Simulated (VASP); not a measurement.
Write the native input for VASP 6.6.1 that does the following.

* Task: G0W0 quasiparticle levels
* Functional: r2SCAN
* Potentials or basis: VASP PAW PBE potentials, release 64 (Cs_sv_GW, I_GW)
* Cutoff: 500 eV
* k mesh: 4 × 4 × 4
* Occupations: gaussian, width 0.01 eV
* Spin: no spin polarisation
* Dipole correction: no
* GW scheme: G0W0
* GW iterations: 1
* Cutoff of the response function: 100
* Frequency points: 48
* Empty bands: 267
* Further INCAR settings: ALGO = EVGW0; EDIFF = 1e-08; NBANDS = 275

The system is CsI.

```xyz
2
Lattice="0.0000 3.8932 3.8932 3.8932 0.0000 3.8932 3.8932 3.8932 0.0000" Properties=species:S:1:pos:R:3 pbc="T T T"
Cs    0.0000    0.0000    0.0000
I     3.8932    3.8932    3.8932
```

One way to write it, as run:

POSCAR

```
CsI
1.0
    0.0000000000      3.8932107961      3.8932107961
    3.8932107961      0.0000000000      3.8932107961
    3.8932107961      3.8932107961      0.0000000000
Cs I
1 1
Direct
    0.0000000000      0.0000000000      0.0000000000
    0.5000000000      0.5000000000      0.5000000000
```

INCAR.step1

```
SYSTEM = CsI
PREC = Accurate
ENCUT = 500
EDIFF = 1E-8
ISMEAR = 0
SIGMA = 0.01
LREAL = .False.
LASPH = .True.
NELM = 100
ALGO = Normal
LWAVE = .True.
LCHARG = .False.
METAGGA = R2SCAN
LMIXTAU = .True.
```

INCAR.step2

```
SYSTEM = CsI
PREC = Accurate
ENCUT = 500
EDIFF = 1E-8
ISMEAR = 0
SIGMA = 0.01
LREAL = .False.
LASPH = .True.
NELM = 1
ALGO = Exact
LWAVE = .True.
LCHARG = .False.
METAGGA = R2SCAN
LMIXTAU = .True.
NBANDS = 275
LOPTICS = .True.
ISTART = 1
```

INCAR.step3

```
SYSTEM = CsI
PREC = Accurate
ENCUT = 500
EDIFF = 1E-8
ISMEAR = 0
SIGMA = 0.01
LREAL = .False.
LASPH = .True.
ALGO = EVGW0
LWAVE = .False.
LCHARG = .False.
METAGGA = R2SCAN
LMIXTAU = .True.
NELMGW = 1
NBANDS = 275
ENCUTGW = 100.0
NOMEGA = 48
PRECFOCK = Fast
ISTART = 1
NBANDSGW = 16
```

KPOINTS

```
Automatic mesh
0
Gamma
  4 4 4
  0 0 0
```

Potentials or basis: VASP PAW PBE potentials, release 64 (Cs_sv_GW, I_GW).

The run is started by

```sh
$ cat potpaw_PBE.64/Cs_sv_GW/POTCAR potpaw_PBE.64/I_GW/POTCAR > POTCAR
$ cp INCAR.step1 INCAR
$ mpirun -np 1 vasp_std > vasp.out
$ cp INCAR.step2 INCAR
$ mpirun -np 1 vasp_std > vasp.out
$ cp INCAR.step3 INCAR
$ mpirun -np 1 vasp_std > vasp.out
```

Results of the run:

```json
{"Band gap on the k mesh, mean-field level": "4.47 eV, direct", "Quasiparticle gap": "6.27 eV", "Least direct quasiparticle gap": "6.27 eV"}
```

Caveat: bands, screening cutoff and mesh are small and nothing is extrapolated, so the quasiparticle values aren't converged; spin-orbit coupling is left out, which moves the levels of the heavy elements.

It took 15 min on 1 thread of Intel(R) Xeon(R) 6975P-C (Granite Rapids), with other jobs on the host, peak memory 2 GiB.
